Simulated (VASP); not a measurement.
# AlCo in VASP: single point with LDA

Aim: the single point of AlCo with LDA.

All numbers are computed with VASP 6.6.1; they aren't measurements. Logs are shortened: lines on timing, memory, paths and dates and some standing lists are left out, and cuts for length are marked.

### Step 1. The cell of the first run

The cell holds a slab with vacuum, 6 atoms: a = 2.794 Å, b = 3.951 Å, c = 19.951 Å, α = 90.00°, β = 90.00°, γ = 90.00°.

### Step 2. Single point, LDA

POSCAR

```
AlCo
1.0
    2.7937509608      0.0000000000      0.0000000000
    0.0000000000      3.9509604987      0.0000000000
    0.0000000000      0.0000000000     19.9510000000
Co Al
3 3
Direct
    0.7500000000      0.2500000000      0.4009833969
    0.7500000000      0.7500000000      0.5000000000
    0.7500000000      0.2500000000      0.5990166031
    0.2500000000      0.7500000000      0.4009833969
    0.2500000000      0.2500000000      0.5000000000
    0.2500000000      0.7500000000      0.5990166031
```

INCAR.step1

```
PREC = Accurate ; ENCUT = 520
EDIFF = 1E-7 ; ISMEAR = -1
SIGMA = 0.05 ; LREAL = F
LASPH = T ; NELM = 100
ALGO = Normal ; ISIF = 2
LWAVE = F ; LCHARG = T
LMAXMIX = 4 ; LDIPOL = T
IDIPOL = 3 ; DIPOL = 0.5 0.5 0.500
NBANDS = 27
```

KPOINTS.step1

```
Automatic mesh
0
Gamma
  15 10 1
```

INCAR.step2

```
PREC = Accurate ; ENCUT = 520
EDIFF = 1E-7 ; ISMEAR = -5
SIGMA = 0.05 ; LREAL = F
LASPH = T ; NELM = 100
ALGO = Normal ; ISIF = 2
LWAVE = F ; LCHARG = F
LMAXMIX = 4 ; LDIPOL = T
IDIPOL = 3 ; DIPOL = 0.5 0.5 0.500
LORBIT = 11 ; NEDOS = 2001
ICHARG = 11
```

KPOINTS.step2

```
Automatic mesh
0
Gamma
  23 15 1
```

Potentials or basis: VASP PAW LDA potentials, release 64 (Co, Al).

Started as:

```console
$ cat potpaw_LDA.64/Co/POTCAR potpaw_LDA.64/Al/POTCAR > POTCAR
$ cp INCAR.step1 INCAR
$ cp KPOINTS.step1 KPOINTS
$ mpirun -np 1 vasp_std > vasp.out
$ cp INCAR.step2 INCAR
$ cp KPOINTS.step2 KPOINTS
$ mpirun -np 1 vasp_std > vasp.out
```

OUTCAR:

```text
PREC = Accurate
   ENCUT = 520
   EDIFF = 1E-7
   ISMEAR = -5
   LREAL = F
   LASPH = T
   NELM = 100
   ISIF = 2
   LORBIT = 11
   ICHARG = 11

 ion  position               nearest neighbor table
   1  0.750  0.250  0.401-   5 2.42   5 2.42   4 2.42   4 2.42   4 2.42   4 2.42   2 2.79   2 2.79

   2  0.750  0.750  0.500-   4 2.42   6 2.42   4 2.42   6 2.42   5 2.42   5 2.42   5 2.42   5 2.42
                             1 2.79   1 2.79   3 2.79   3 2.79
   3  0.750  0.250  0.599-   5 2.42   5 2.42   6 2.42   6 2.42   6 2.42   6 2.42   2 2.79   2 2.79

   4  0.250  0.750  0.401-   2 2.42   2 2.42   1 2.42   1 2.42   1 2.42   1 2.42   5 2.79   5 2.79

   5  0.250  0.250  0.500-   1 2.42   3 2.42   1 2.42   3 2.42   2 2.42   2 2.42   2 2.42   2 2.42
                             6 2.79   4 2.79   4 2.79   6 2.79
   6  0.250  0.750  0.599-   2 2.42   2 2.42   3 2.42   3 2.42   3 2.42   3 2.42   5 2.79   5 2.79

  LATTYP: Found a simple orthorhombic cell.
 ALAT       =     2.7937509608
 B/A-ratio  =     1.4142135624
 C/A-ratio  =     7.1412950832

  Lattice vectors:

 A1 = (   2.7937509608,   0.0000000000,   0.0000000000)
 A2 = (   0.0000000000,   3.9509604987,   0.0000000000)
 A3 = (   0.0000000000,   0.0000000000,  19.9510000000)

Analysis of symmetry for initial positions (statically):
=====================================================================
 Subroutine PRICEL returns:
 Original cell was already a primitive cell.

 Routine SETGRP: Setting up the symmetry group for a
 simple orthorhombic supercell.

 Subroutine GETGRP returns: Found  8 space group operations
 (whereof  2 operations were pure point group operations)
 out of a pool of  8 trial point group operations.

The static configuration has the point symmetry C_1h.
 The point group associated with its full space group is D_2h.

Analysis of symmetry for dynamics (positions and initial velocities):
=====================================================================
 Subroutine PRICEL returns:
 Original cell was already a primitive cell.

 Routine SETGRP: Setting up the symmetry group for a
 simple orthorhombic supercell.

 Subroutine GETGRP returns: Found  8 space group operations
 (whereof  2 operations were pure point group operations)
 out of a pool of  8 trial point group operations.

The dynamic configuration has the point symmetry C_1h.
 The point group associated with its full space group is D_2h.

 Subroutine INISYM returns: Found  8 space group operations
 (whereof  2 operations are pure point group operations),
 and found     1 'primitive' translations

----------------------------------------------------------------------------------------

                                     Primitive cell

  volume of cell :     220.2191

  direct lattice vectors                    reciprocal lattice vectors
     2.793750961  0.000000000  0.000000000     0.357941711  0.000000000  0.000000000
     0.000000000  3.950960499  0.000000000     0.000000000  0.253103011  0.000000000
     0.000000000  0.000000000 19.951000000     0.000000000  0.000000000  0.050122801

  length of vectors
     2.793750961  3.950960499 19.951000000     0.357941711  0.253103011  0.050122801

  position of ions in fractional coordinates (direct lattice)
     0.750000000  0.250000000  0.400983397
     0.750000000  0.750000000  0.500000000
     0.750000000  0.250000000  0.599016603
     0.250000000  0.750000000  0.400983397
     0.250000000  0.250000000  0.500000000
     0.250000000  0.750000000  0.599016603

  ion indices of the primitive-cell ions
   primitive index   ion index
                 1           1
                 2           2
                 3           3
                 4           4
                 5           5
                 6           6

----------------------------------------------------------------------------------------

 KPOINTS: Automatic mesh

Automatic generation of k-mesh.
 Grid dimensions read from file:
 generate k-points for:   23   15    1

 Generating k-lattice:

  Cartesian coordinates                     Fractional coordinates (reciprocal lattice)
     0.015562683  0.000000000  0.000000000     0.043478261  0.000000000  0.000000000
     0.000000000  0.016873534  0.000000000     0.000000000  0.066666667  0.000000000
     0.000000000  0.000000000  0.050122801     0.000000000  0.000000000  1.000000000

  Length of vectors
     0.015562683  0.016873534  0.050122801

  Shift w.r.t. Gamma in fractional coordinates (k-lattice)
     0.000000000  0.000000000  0.000000000

 TETIRR: Found    979 inequivalent tetrahedra from     2070

 Subroutine IBZKPT returns following result:
 ===========================================

 Found     96 irreducible k-points:

 Following reciprocal coordinates:
            Coordinates               Weight
  0.000000  0.000000  0.000000      1.000000
  0.043478  0.000000  0.000000      2.000000
  0.086957  0.000000  0.000000      2.000000
  0.130435  0.000000  0.000000      2.000000
  0.173913  0.000000  0.000000      2.000000
  0.217391  0.000000  0.000000      2.000000
[... 16 lines left out ...]
  0.434783  0.066667  0.000000      4.000000
  0.478261  0.066667  0.000000      4.000000
 [... further k-points ...]
   k-points           NKPTS =     96   k-points in BZ     NKDIM =     96   number of bands    NBANDS=     22
   number of dos      NEDOS =   2001   number of ions     NIONS =      6
   total plane-waves  NPLWV = 108000
   dimension x,y,z NGX =    24 NGY =   30 NGZ =  150
   dimension x,y,z NGXF=    48 NGYF=   60 NGZF=  300
   ions per type =               3   3
   NGX,Y,Z   is equivalent  to a cutoff of  14.28, 12.62, 12.50 a.u.
   NGXF,Y,Z  is equivalent  to a cutoff of  28.56, 25.25, 25.00 a.u.
 SYSTEM =  unknown system
   PREC   = accura    normal or accurate (medium, high low for compatibility)
   ISTART =      0    job   : 0-new  1-cont  2-samecut
   ICHARG =     11    charge: 1-file 2-atom 10-const
   ISPIN  =      1    spin polarized calculation?
   LNONCOLLINEAR =      F non collinear calculations
   LSORBIT =      F    spin-orbit coupling
   LASPH  =      T    aspherical Exc in radial PAW
   ENCUT  =  520.0 eV  38.22 Ry    6.18 a.u.   5.19  7.35 37.10*2*pi/ulx,y,z
   NELM   =    100;   NELMIN=  2; NELMDL=  0     # of ELM steps
   EDIFF  = 0.1E-06   stopping-criterion for ELM
   LREAL  =      F    real-space projection
   EDIFFG = 0.1E-05   stopping-criterion for IOM
   NSW    =      0    number of steps for IOM
   IBRION =     -1    ionic relax: 0-MD 1-quasi-New 2-CG
   NFREE  =      0    steps in history (QN), initial steepest desc. (CG)
   ISIF   =      2    stress and relaxation
   ISYM   =      2    0-nonsym 1-usesym 2-fastsym
   POTIM  = 0.5000    time-step for ionic-motion
   TEBEG  =    0.0;   TEEND  =   0.0 temperature during run
   PSTRESS=    0.0 pullay stress
   NELECT =      36.0000    total number of electrons
   NUPDOWN=      -1.0000    fix difference up-down
   EMIN   =  10.00;   EMAX   =-10.00  energy-range for DOS
   EFERMI =   0.00;   METHOD = LEGACY
   ISMEAR =    -5;   SIGMA  =   0.05  broadening in eV -4-tet -1-fermi 0-gaus
   EFERMI_NEDOS =   21; number of points for ismear=-14 and -15
   IALGO  =     38    algorithm
   IMIX   =      4    mixing-type and parameters
     AMIX     =   0.40;   BMIX     =  1.00
     AMIX_MAG =   1.60;   BMIX_MAG =  1.00
  volume/ion in A,a.u.               =      36.70       247.69
  Fermi-wavevector in a.u.,A,eV,Ry     =   0.895139  1.691568 10.902001  0.801274
  Thomas-Fermi vector in A             =   2.017433
   LORBIT       =     11    0 simple, 1 ext, 2 COOP (PROOUT), +10 PAW based schemes
   GGA     = CA    functional components
   LHFCALC =     F    Hartree Fock is set to
   AEXX    =    0.0000 exact exchange contribution
   IVDW    =     0    specifies the selected vdW correction
   LEPSILON=     F    determine dielectric tensor
   LRPA    =     F    only Hartree local field effects (RPA)
 non-spin polarized calculation
 Fermi weights with tetrahedron method with Bloechl corrections
  energy-cutoff  :      520.00
  volume of cell :      220.22
 maximum number of plane-waves:      5974
 NGX is ok and might be reduce to    24

 number of electron      35.9999987 magnetization

 dipolmoment           0.000000      0.000000      0.000000 electrons x Angstroem

 Free energy of the ion-electron system (eV)
  ---------------------------------------------------
  ext. energy  EPLUGINS =         0.00000000
  ---------------------------------------------------
  free energy    TOTEN  =       -37.46747692 eV

  energy without entropy =      -37.46747692  energy(sigma->0) =      -37.46747692

 E-fermi :  -0.3235     XC(G=0):  -4.8943

 val. band max:       -0.3232044404   @ k =   0.0435   0.2667   0.0000
 cond. band min:      -0.3391362518   @ k =   0.0435   0.3333   0.0000
 fundamental gap:     -0.0159318114
 Fermi energy:        -0.3235093824

 k-point     1 :       0.0000    0.0000    0.0000
  band No.  band energies     occupation
      1     -10.5442      2.00000
      2      -8.3037      2.00000
      3      -5.8078      2.00000
      4      -3.5160      2.00000
      5      -3.0472      2.00000
      6      -2.7932      2.00000
[... 14 lines left out ...]
     21       1.6407      0.00000
     22       3.2858      0.00000
[... 552 lines left out ...]
  band No.  band energies     occupation
      1      -6.5170      2.00000
      2      -5.8069      2.00000
      3      -5.0910      2.00000
      4      -4.1250      2.00000
      5      -3.7812      2.00000
      6      -3.7131      2.00000
[... 14 lines left out ...]
     21       1.9181      0.00000
     22       3.4272      0.00000

 [... further k-points ...]

------------------------ aborting loop because EDIFF is reached ----------------------------------------

 vacuum level on the upper side and lower side of the slab       (xc-potential included)        -0.083        -0.083

  FORCE on cell =-STRESS in cart. coord.  units (eV):
  Direction    XX          YY          ZZ          XY          YZ          ZX
  --------------------------------------------------------------------------------------
  -------------------------------------------------------------------------------------
  Total       -4.1292571     -2.2615302      0.2467012      0.0000000      0.0000000      0.0000000
  in kB      -30.0419048    -16.4534862      1.7948442      0.0000000      0.0000000      0.0000000
  external PRESSURE =     -14.9001823 kB  Pullay stress =       0.0000000 kB

 VOLUME and BASIS-vectors are now :
 -----------------------------------------------------------------------------
  energy-cutoff  :      520.00
  volume of cell :      220.22
      direct lattice vectors                 reciprocal lattice vectors
     2.793750961  0.000000000  0.000000000     0.357941711  0.000000000  0.000000000
     0.000000000  3.950960499  0.000000000     0.000000000  0.253103011  0.000000000
     0.000000000  0.000000000 19.951000000     0.000000000  0.000000000  0.050122801

 POSITION                                       TOTAL-FORCE (eV/Angst)
 -----------------------------------------------------------------------------------
      2.09531      0.98774      8.00002         0.000000     -0.000000      0.768072
      2.09531      2.96322      9.97550        -0.000000     -0.000000      0.000000
      2.09531      0.98774     11.95098         0.000000      0.000000     -0.768072
      0.69844      2.96322      8.00002        -0.000000      0.000000     -0.601589
      0.69844      0.98774      9.97550        -0.000000     -0.000000      0.000000
      0.69844      2.96322     11.95098        -0.000000     -0.000000      0.601589
 -----------------------------------------------------------------------------------
    total drift:                                0.000000      0.000000      0.000000

  FREE ENERGIE OF THE ION-ELECTRON SYSTEM (eV)
  ---------------------------------------------------
  free  energy   TOTEN  =       -37.4674769153 eV

  energy  without entropy=      -37.4674769153  energy(sigma->0) =      -37.46747692

 vacuum level on the upper side and lower side of the slab         4.750         4.750

 total charge

# of ion       s       p       d       tot
------------------------------------------
    1        0.437   0.421   7.511   8.370
    2        0.464   0.525   7.607   8.596
    3        0.437   0.421   7.511   8.370
    4        0.435   0.410   0.000   0.845
    5        0.410   0.458   0.000   0.868
    6        0.435   0.410   0.000   0.845
--------------------------------------------------
tot          2.620   2.646  22.630  27.895
```

It took 16 min on 1 thread of Oxide Virtual Turin-like, shared host; peak memory 0.48 GiB.

What came out:

```yaml
Valence_electrons_inside_the_program's_atomic_spheres: Co 8.37, 8.60 (each value once); Al 0.84, 0.87 (each value once)
```

Caveat: the run has no spin polarisation. Spin polarisation is off, so any magnetic state and its effect on volume and gap are missing.
